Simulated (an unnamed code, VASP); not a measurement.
**TlPt2: VASP beside the unnamed code**

```
Tl Pt
1.0
     4.52889    0.00000    0.00000
     0.00000    3.96959    0.00000
     0.00000    0.00000    7.14655
Tl Pt
2 4
Direct
  0.00000 0.07446 0.47572
  0.50000 0.92554 0.97572
  0.00000 0.60187 0.17857
  0.50000 0.39813 0.67857
  0.50000 0.63973 0.34574
  0.00000 0.36027 0.84574
```

Change from the starting cell: the structure that the rattled AlB2 type (P6/mmm, No. 191) fell into.

Alike in both runs: task relaxation of cell and atoms; functional PBE; k mesh 8 × 10 × 6; occupations gaussian, width 0.1 eV; no spin polarisation.

|  | VASP | unnamed code |
| --- | --- | --- |
| version | VASP 6.6.1 | unnamed code |
| potentials or method | VASP PAW PBE potentials, release 64 (Tl_d, Pt) | scalar-relativistic, plane waves, PAW |
| plane-wave cutoff (eV) | 600 | 420 |
| valence electrons in the cell | 66 | 98 |

|  | VASP | unnamed code | unnamed code less VASP |
| --- | --- | --- | --- |
| gap on the k mesh at the Fermi level, each at its own relaxed structure (eV) | none | none | - |
| relaxed volume (Å³/atom) | 21.37 | 21.38 | +0.005 |
| relaxed length of the cell vector where the two differ most in proportion (Å) | 4.519 | 4.528 | +0.0095 |

A gap of «none» marks a metal or a gap that the smearing closes. VASP's potentials hold 66 valence electrons a cell and the unnamed code's 98, so a difference there can come from the potentials and not from the codes.

Neither program's run includes spin-orbit coupling.

Cost of the runs:

- unnamed code: 234 s of wall time on 1 thread of an Intel Xeon Platinum 8488C (Sapphire Rapids), started by `dft run input.yaml --threads 1 --pin off --max-ram 2560MiB --backend cpu --events-out ev --progress --plain --runs-dir out`.

Each time is that of a single run on a host shared with other jobs, which can slow it. The unnamed code's time covers its whole relaxation, of 4 steps. The unnamed code was a development build.
